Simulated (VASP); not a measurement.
# Ca3As (P6_3/mcm) in VASP: single point with PBE

Aim: the single point of Ca3As with PBE.

Program: VASP 6.6.1. These are calculated values, not measurements. Logs are shortened: lines on timing, memory, paths and dates and some standing lists are left out, and cuts for length are marked.

### Step 1. The cell of the first run

The structure is hexagonal, space group P6_3/mcm (No. 193). Conventional cell: a = 7.093 Å, b = 7.093 Å, c = 6.512 Å, α = 90.00°, β = 90.00°, γ = 120.00°. Ca (site symmetry m2m) has 2 As at 2.91 Å within 3.8 Å. Within 3.8 Å of As (site symmetry -3m) lie 6 Ca at 2.91 Å and 2 As at 3.26 Å.

The cell was generated, and may not be a known phase.

### Step 2. Single point, PBE

The input, INCAR:

```
SYSTEM = Ca3As
PREC     = Accurate       ! precision mode
ENCUT    = 500            ! plane-wave cutoff, eV
EDIFF    = 1E-6           ! SCF threshold, eV
ISMEAR   = 0              ! smearing method
SIGMA    = 0.1            ! smearing width, eV
LREAL    = .FALSE.        ! projectors in reciprocal space
LASPH    = .TRUE.         ! aspherical terms in the spheres
NELM     = 120            ! most SCF steps
ALGO     = Normal         ! electronic algorithm
ISIF     = 2              ! what is computed and relaxed
LWAVE    = .FALSE.        ! write WAVECAR
LCHARG   = .FALSE.        ! write CHGCAR
GGA      = PE             ! functional
NBANDS   = 45             ! bands
GGA_COMPAT= .FALSE.
```

The input, KPOINTS:

```
regular mesh
0
G
  3 3 4
  0 0 0
```

The input, POSCAR:

```
Ca3As
1.0
    7.0934129545      0.0000000000      0.0000000000
   -3.5467064772      6.1430758181      0.0000000000
    0.0000000000      0.0000000000      6.5116465654
Ca As
6 2
Direct
    0.3398468092      0.0000000000      0.7500000000
    0.0000000000      0.3398468092      0.7500000000
    0.6601531908      0.6601531908      0.7500000000
    0.0000000000      0.6601531908      0.2500000000
    0.6601531908      0.0000000000      0.2500000000
    0.3398468092      0.3398468092      0.2500000000
    0.0000000000      0.0000000000      0.0000000000
    0.0000000000      0.0000000000      0.5000000000
```

Potentials or basis: VASP PAW PBE potentials, release 64 (Ca_sv, As).

The run is started by

```sh
$ cat potpaw_PBE.64/Ca_sv/POTCAR potpaw_PBE.64/As/POTCAR > POTCAR
$ mpirun -np 1 vasp_std > vasp.out
```

OUTCAR:

```text
SYSTEM = Ca3As
   PREC = Accurate
   ENCUT = 500
   EDIFF = 1E-6
   ISMEAR = 0
   LREAL = .FALSE.
   LASPH = .TRUE.
   NELM = 120
   ISIF = 2
   GGA = PE

 ion  position               nearest neighbor table
   1  0.340  0.000  0.750-   7 2.91   8 2.91
   2  0.000  0.340  0.750-   7 2.91   8 2.91
   3  0.660  0.660  0.750-   7 2.91   8 2.91
   4  0.000  0.660  0.250-   7 2.91   8 2.91
   5  0.660  0.000  0.250-   7 2.91   8 2.91
   6  0.340  0.340  0.250-   7 2.91   8 2.91
   7  0.000  0.000  0.000-   2 2.91   4 2.91   3 2.91   6 2.91   5 2.91   1 2.91
   8  0.000  0.000  0.500-   2 2.91   4 2.91   3 2.91   6 2.91   5 2.91   1 2.91

  LATTYP: Found a hexagonal cell.
 ALAT       =     7.0934129545
 C/A-ratio  =     0.9179849823

  Lattice vectors:

 A1 = (   7.0934129545,   0.0000000000,   0.0000000000)
 A2 = (  -3.5467064772,   6.1430758181,   0.0000000000)
 A3 = (   0.0000000000,   0.0000000000,   6.5116465654)

Analysis of symmetry for initial positions (statically):
=====================================================================
 Subroutine PRICEL returns:
 Original cell was already a primitive cell.

 Routine SETGRP: Setting up the symmetry group for a
 hexagonal supercell.

 Subroutine GETGRP returns: Found 24 space group operations
 (whereof 12 operations were pure point group operations)
 out of a pool of 24 trial point group operations.

The static configuration has the point symmetry D_3d.
 The point group associated with its full space group is D_6h.

Analysis of symmetry for dynamics (positions and initial velocities):
=====================================================================
 Subroutine PRICEL returns:
 Original cell was already a primitive cell.

 Routine SETGRP: Setting up the symmetry group for a
 hexagonal supercell.

 Subroutine GETGRP returns: Found 24 space group operations
 (whereof 12 operations were pure point group operations)
 out of a pool of 24 trial point group operations.

The dynamic configuration has the point symmetry D_3d.
 The point group associated with its full space group is D_6h.

 Subroutine INISYM returns: Found 24 space group operations
 (whereof 12 operations are pure point group operations),
 and found     1 'primitive' translations

----------------------------------------------------------------------------------------

                                     Primitive cell

  volume of cell :     283.7474

  direct lattice vectors                    reciprocal lattice vectors
     7.093412954  0.000000000  0.000000000     0.140975861  0.081392451  0.000000000
    -3.546706477  6.143075818  0.000000000     0.000000000  0.162784903  0.000000000
     0.000000000  0.000000000  6.511646565     0.000000000  0.000000000  0.153570989

  length of vectors
     7.093412954  7.093412954  6.511646565     0.162784903  0.162784903  0.153570989

  position of ions in fractional coordinates (direct lattice)
     0.339846809  0.000000000  0.750000000
     0.000000000  0.339846809  0.750000000
     0.660153191  0.660153191  0.750000000
     0.000000000  0.660153191  0.250000000
     0.660153191  0.000000000  0.250000000
     0.339846809  0.339846809  0.250000000
     0.000000000  0.000000000  0.000000000
     0.000000000  0.000000000  0.500000000

  ion indices of the primitive-cell ions
   primitive index   ion index
                 1           1
                 2           2
                 3           3
                 4           4
                 5           5
                 6           6
                 7           7
                 8           8

----------------------------------------------------------------------------------------

 KPOINTS: regular mesh

Automatic generation of k-mesh.
 Grid dimensions read from file:
 generate k-points for:    3    3    4

 Generating k-lattice:

  Cartesian coordinates                     Fractional coordinates (reciprocal lattice)
     0.046991954  0.027130817  0.000000000     0.333333333  0.000000000  0.000000000
     0.000000000  0.054261634  0.000000000     0.000000000  0.333333333  0.000000000
     0.000000000  0.000000000  0.038392747     0.000000000  0.000000000  0.250000000

  Length of vectors
     0.054261634  0.054261634  0.038392747

  Shift w.r.t. Gamma in fractional coordinates (k-lattice)
     0.000000000  0.000000000  0.000000000

 Subroutine IBZKPT returns following result:
 ===========================================

 Found      9 irreducible k-points:

 Following reciprocal coordinates:
            Coordinates               Weight
  0.000000  0.000000  0.000000      1.000000
  0.333333  0.000000  0.000000      6.000000
  0.333333  0.333333  0.000000      2.000000
  0.000000  0.000000  0.250000      2.000000
  0.333333  0.000000  0.250000     12.000000
  0.333333  0.333333  0.250000      4.000000
  0.000000  0.000000  0.500000      1.000000
  0.333333  0.000000  0.500000      6.000000
  0.333333  0.333333  0.500000      2.000000
   k-points           NKPTS =      9   k-points in BZ     NKDIM =      9   number of bands    NBANDS=     45
   number of dos      NEDOS =    301   number of ions     NIONS =      8
   total plane-waves  NPLWV = 139968
   dimension x,y,z NGX =    54 NGY =   54 NGZ =   48
   dimension x,y,z NGXF=   108 NGYF=  108 NGZF=   96
   ions per type =               6   2
   NGX,Y,Z   is equivalent  to a cutoff of  12.66, 12.66, 12.25 a.u.
   NGXF,Y,Z  is equivalent  to a cutoff of  25.31, 25.31, 24.51 a.u.
 SYSTEM =  Ca3As
   PREC   = accura    normal or accurate (medium, high low for compatibility)
   ISTART =      0    job   : 0-new  1-cont  2-samecut
   ICHARG =      2    charge: 1-file 2-atom 10-const
   ISPIN  =      1    spin polarized calculation?
   LNONCOLLINEAR =      F non collinear calculations
   LSORBIT =      F    spin-orbit coupling
   LASPH  =      T    aspherical Exc in radial PAW
   ENCUT  =  500.0 eV  36.75 Ry    6.06 a.u.  12.93 12.93 11.87*2*pi/ulx,y,z
   NELM   =    120;   NELMIN=  2; NELMDL= -5     # of ELM steps
   EDIFF  = 0.1E-05   stopping-criterion for ELM
   LREAL  =      F    real-space projection
   EDIFFG = 0.1E-04   stopping-criterion for IOM
   NSW    =      0    number of steps for IOM
   IBRION =     -1    ionic relax: 0-MD 1-quasi-New 2-CG
   NFREE  =      0    steps in history (QN), initial steepest desc. (CG)
   ISIF   =      2    stress and relaxation
   ISYM   =      2    0-nonsym 1-usesym 2-fastsym
   POTIM  = 0.5000    time-step for ionic-motion
   TEBEG  =    0.0;   TEEND  =   0.0 temperature during run
   PSTRESS=    0.0 pullay stress
   NELECT =      70.0000    total number of electrons
   NUPDOWN=      -1.0000    fix difference up-down
   EMIN   =  10.00;   EMAX   =-10.00  energy-range for DOS
   EFERMI =   0.00;   METHOD = LEGACY
   ISMEAR =     0;   SIGMA  =   0.10  broadening in eV -4-tet -1-fermi 0-gaus
   EFERMI_NEDOS =   21; number of points for ismear=-14 and -15
   IALGO  =     38    algorithm
   IMIX   =      4    mixing-type and parameters
     AMIX     =   0.40;   BMIX     =  1.00
     AMIX_MAG =   1.60;   BMIX_MAG =  1.00
  volume/ion in A,a.u.               =      35.47       239.35
  Fermi-wavevector in a.u.,A,eV,Ry     =   1.026747  1.940271 14.343396  1.054210
  Thomas-Fermi vector in A             =   2.160656
   LORBIT       =      0    0 simple, 1 ext, 2 COOP (PROOUT), +10 PAW based schemes
   GGA     = PE    functional components
   LHFCALC =     F    Hartree Fock is set to
   AEXX    =    0.0000 exact exchange contribution
   IVDW    =     0    specifies the selected vdW correction
   LEPSILON=     F    determine dielectric tensor
   LRPA    =     F    only Hartree local field effects (RPA)
 non-spin polarized calculation
 Gauss-broadening in eV      SIGMA  =   0.10
  energy-cutoff  :      500.00
  volume of cell :      283.75
 maximum number of plane-waves:      7253
 NGX is ok and might be reduce to    54
   NGX = 25   NGY = 25   NGZ = 23

 number of electron      70.0000007 magnetization

 Free energy of the ion-electron system (eV)
  ---------------------------------------------------
  ext. energy  EPLUGINS =         0.00000000
  ---------------------------------------------------
  free energy    TOTEN  =       -24.92201129 eV

  energy without entropy =      -24.87230578  energy(sigma->0) =      -24.89715853

 E-fermi :   2.4991     XC(G=0):  -8.0940

 val. band max:        2.4857122294   @ k =   0.0000   0.0000   0.2500
 cond. band min:       2.5341531256   @ k =   0.3333   0.0000   0.0000
 fundamental gap:      0.0484408961
 Fermi energy:         2.4990842136

 k-point     1 :       0.0000    0.0000    0.0000
  band No.  band energies     occupation
      1     -39.2169      2.00000
      2     -39.2070      2.00000
      3     -39.2064      2.00000
      4     -39.2064      2.00000
      5     -39.2058      2.00000
      6     -39.2058      2.00000
[... 37 lines left out ...]
     44       4.7791      0.00000
     45       4.8388      0.00000

 k-point     2 :       0.3333    0.0000    0.0000
  band No.  band energies     occupation
      1     -39.2144      2.00000
      2     -39.2095      2.00000
      3     -39.2080      2.00000
      4     -39.2061      2.00000
      5     -39.2051      2.00000
      6     -39.2050      2.00000
[... 37 lines left out ...]
     44       4.5804      0.00000
     45       4.6331      0.00000

 k-point     3 :       0.3333    0.3333    0.0000
  band No.  band energies     occupation
      1     -39.2111      2.00000
      2     -39.2111      2.00000
      3     -39.2105      2.00000
      4     -39.2052      2.00000
      5     -39.2052      2.00000
      6     -39.2052      2.00000
[... 277 lines left out ...]
     44       4.2993      0.00000
     45       4.7083      0.00000

 k-point     9 :       0.3333    0.3333    0.5000
  band No.  band energies     occupation
      1     -39.2081      2.00000
      2     -39.2081      2.00000
      3     -39.2081      2.00000
      4     -39.2081      2.00000
      5     -39.2078      2.00000
      6     -39.2078      2.00000
[... 37 lines left out ...]
     44       4.6025      0.00000
     45       4.6036      0.00000

------------------------ aborting loop because EDIFF is reached ----------------------------------------

  FORCE on cell =-STRESS in cart. coord.  units (eV):
  Direction    XX          YY          ZZ          XY          YZ          ZX
  --------------------------------------------------------------------------------------
  -------------------------------------------------------------------------------------
  Total        0.6553718      0.6553718      2.1913014      0.0000000      0.0000000     -0.0000000
  in kB        3.7005510      3.7005510     12.3731635      0.0000000      0.0000000     -0.0000000
  external PRESSURE =       6.5914218 kB  Pullay stress =       0.0000000 kB

 VOLUME and BASIS-vectors are now :
 -----------------------------------------------------------------------------
  energy-cutoff  :      500.00
  volume of cell :      283.75
      direct lattice vectors                 reciprocal lattice vectors
     7.093412954  0.000000000  0.000000000     0.140975861  0.081392451  0.000000000
    -3.546706477  6.143075818  0.000000000     0.000000000  0.162784903  0.000000000
     0.000000000  0.000000000  6.511646565     0.000000000  0.000000000  0.153570989

 POSITION                                       TOTAL-FORCE (eV/Angst)
 -----------------------------------------------------------------------------------
      2.41067      0.00000      4.88373        -0.077990     -0.000000     -0.000000
     -1.20534      2.08770      4.88373         0.038995     -0.067542      0.000000
      2.34137      4.05537      4.88373         0.038995      0.067542      0.000000
     -2.34137      4.05537      1.62791        -0.038995      0.067542     -0.000000
      4.68274      0.00000      1.62791         0.077990     -0.000000     -0.000000
      1.20534      2.08770      1.62791        -0.038995     -0.067542      0.000000
      0.00000      0.00000      0.00000        -0.000000     -0.000000     -0.000000
      0.00000      0.00000      3.25582        -0.000000     -0.000000     -0.000000
 -----------------------------------------------------------------------------------
    total drift:                                0.000000      0.000000     -0.000000

  FREE ENERGIE OF THE ION-ELECTRON SYSTEM (eV)
  ---------------------------------------------------
  free  energy   TOTEN  =       -24.9220112881 eV

  energy  without entropy=      -24.8723057815  energy(sigma->0) =      -24.89715853
```

Wall time 2.7 min (1 thread of Intel Xeon (Emerald Rapids), shared host); peak memory 0.41 GiB.

What came out:

| Quantity | Value |
| --- | --- |
| Free energy | -24.9220 eV |
| Pressure | 0.7 GPa |
| Largest force | 0.078 eV/Å |
| Band gap on the k mesh | zero (bands 35 and 36 overlap by 0.83 eV) |

Forces on the atoms (eV/Å):
```
Ca  -0.078  0.000  0.000
Ca   0.039 -0.068  0.000
Ca   0.039  0.068  0.000
Ca  -0.039  0.068  0.000
Ca   0.078  0.000  0.000
Ca  -0.039 -0.068  0.000
As   0.000  0.000  0.000
As   0.000  0.000  0.000
```

Levels at points of the mesh, in eV from the Fermi level:
| k point | band 31 | band 32 | band 33 | band 34 | band 35 | band 36 | band 37 | band 38 | band 39 | band 40 |
| --- | --- | --- | --- | --- | --- | --- | --- | --- | --- | --- |
| (0.00, 0.00, 0.00) | -1.89 | -1.89 | -0.31 | -0.31 | -0.12 | 0.20 | 0.27 | 0.77 | 1.34 | 1.41 |
| (0.00, 0.00, 0.50) | -2.30 | -2.30 | -1.46 | -1.46 | 0.26 | 0.26 | 0.42 | 0.42 | 0.42 | 0.42 |

The gap in the log of VASP goes by the Fermi energy; the results here count the filled bands.